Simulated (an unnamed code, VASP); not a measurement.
## AgS in VASP and in the unnamed code

```
CELL_PARAMETERS angstrom
0.00000 2.64144 2.64144
2.64144 0.00000 2.64144
2.64144 2.64144 0.00000
ATOMIC_POSITIONS crystal
Ag 0.00000 0.00000 0.00000
S 0.50000 0.50000 0.50000
```

Alike in both runs: task single point; functional r2SCAN; k mesh 18 × 18 × 18; occupations gaussian, width 0.1 eV; no spin polarisation.

|  | VASP | unnamed code |
| --- | --- | --- |
| version | VASP 6.6.1 | unnamed code |
| potentials or method | VASP PAW PBE potentials, release 64 (Ag, S) | scalar-relativistic, plane waves, PAW |
| plane-wave cutoff (eV) | 520 | 500 |
| valence electrons in the cell | 17 | 25 |

VASP gave:

```
gap on the k mesh at the Fermi level (eV) : none
pressure (GPa)                            : -1.7
```

Problem. What did the unnamed code give for the same quantities?

Solution. gap on the k mesh at the Fermi level (eV): none; pressure (GPa): -1.6.

VASP's potentials were made for PBE, not for r2SCAN. A gap of «none» marks a metal or a gap that the smearing closes. VASP's potentials hold 17 valence electrons a cell and the unnamed code's 25, so a difference there can come from the potentials and not from the codes.

How long it took:

- unnamed code: 41 s of wall time on 1 thread of an Arm Neoverse V1, started by `dft run input.yaml --threads 1 --pin off --max-ram 2048MiB --backend cpu --events-out ev --progress --plain --runs-dir out`.

Each time is that of a single run on a shared host, so it is rough. A run may also have computed things that aren't shown. The unnamed code was a development build.
